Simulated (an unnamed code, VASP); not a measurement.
## One calculation of C13O, two programs

The input INCAR:

```
ALGO = Normal
DIPOL = 0.5 0.5 0.311
EDIFF = 1E-6
ENCUT = 520
GGA = PE
IDIPOL = 3
ISIF = 2
ISMEAR = 0
LASPH = True
LCHARG = False
LDIPOL = True
LREAL = False
LWAVE = False
NBANDS = 42
NELM = 60
PREC = Accurate
SIGMA = 0.1
```

The input KPOINTS:

```
k-points
0
Gamma
  6 3 1
```

Contents of POSCAR:

```
C13O
1.0
    4.9326910638      0.0000000000      0.0000000000
    0.0000000000      8.5222964206      0.0000000000
    0.0000000000      0.0000000000     22.9416054000
C O
13 1
Direct
    0.0000000000      0.0000000000      0.1743557144
    0.5000000000      0.0000000000      0.1743557144
    0.2500000000      0.0000000000      0.2053898385
    0.7500000000      0.0000000000      0.2053898385
    0.2500000000      0.0000000000      0.2674580867
    0.7500000000      0.0000000000      0.2674580867
    0.0000000000      0.0000000000      0.2977124358
    0.5000000000      0.0000000000      0.2977124358
    0.0000000000      0.0000000000      0.3626190224
    0.5000000000      0.0000000000      0.3626190224
    0.2500000000      0.0000000000      0.3897549994
    0.7500000000      0.0000000000      0.3897549994
    0.1250000000      0.8916371886      0.4804199710
    0.1250000000      1.1083628114      0.4804199710
```

Input for the unnamed code:

```yaml
crystal:
  lattice:
    - [4.9326910638, 0.0, 0.0]
    - [0.0, 8.5222964206, 0.0]
    - [0.0, 0.0, 22.9416054]
  atoms:
    - { symbol: C, position: [0.0, 0.0, 0.1743557144] }
    - { symbol: C, position: [0.5, 0.0, 0.1743557144] }
    - { symbol: C, position: [0.25, 0.0, 0.2053898385] }
    - { symbol: C, position: [0.75, 0.0, 0.2053898385] }
    - { symbol: C, position: [0.25, 0.0, 0.2674580867] }
    - { symbol: C, position: [0.75, 0.0, 0.2674580867] }
    - { symbol: C, position: [0.0, 0.0, 0.2977124358] }
    - { symbol: C, position: [0.5, 0.0, 0.2977124358] }
    - { symbol: C, position: [0.0, 0.0, 0.3626190224] }
    - { symbol: C, position: [0.5, 0.0, 0.3626190224] }
    - { symbol: C, position: [0.25, 0.0, 0.3897549994] }
    - { symbol: C, position: [0.75, 0.0, 0.3897549994] }
    - { symbol: C, position: [0.125, 0.8916371886, 0.480419971] }
    - { symbol: O, position: [0.125, 1.1083628114, 0.480419971] }
basis:
  ecutwfc: 420
kpoints:
  mp_grid: { grid: [6, 3, 1] }
hamiltonian:
  xc: pbe
  pseudopotentials: { kind: paw, paw: { folder: soft_1 } }
scf:
  occupations: { method: gaussian, width: 0.1 }
output:
  forces: true
  eigenvalues: true
efield:
  axis: 3
  dipole_correction: true
  ramp_width: 0.04
```

Alike in both runs: task single point; functional PBE; k mesh 6 × 3 × 1; occupations gaussian, width 0.1 eV; no spin polarisation.

|  | VASP | unnamed code |
| --- | --- | --- |
| version | VASP 6.6.1 | unnamed code |
| potentials or method | VASP PAW PBE potentials, release 64 (C, O) | scalar-relativistic, plane waves, PAW |
| plane-wave cutoff (eV) | 520 | 420 |
| valence electrons in the cell | 58 | 58 |

|  | VASP | unnamed code | unnamed code less VASP |
| --- | --- | --- | --- |
| gap on the k mesh at the Fermi level (eV) | 0.05 | 0.05 | -0.001 |
| least direct gap on the mesh (eV) | 0.06 | 0.06 | -0.001 |
| rms of the force components (eV/Å) | 1.868 | 1.876 | +0.0076 |

Atom by atom the forces differ by 0.016 eV/Å (rms over components).

How long it took:

|  | unnamed code | VASP |
| --- | --- | --- |
| wall time | 16 s | not given |
| run on | 1 thread | 1 core |
| processor | AMD EPYC 9R45 (Zen 5) | Intel Xeon Platinum 8488C (Sapphire Rapids) |
| launch command | `dft run input.yaml --threads 1 --pin off --max-ram 3072MiB --backend cpu --events-out ev --progress --plain --runs-dir out` | `mpirun -np 1 vasp_std > vasp.out` |

Each run was timed once on a shared host, so it is rough. A run may also have computed things that aren't shown. The unnamed code was a development build. These times show the scale of the cost.
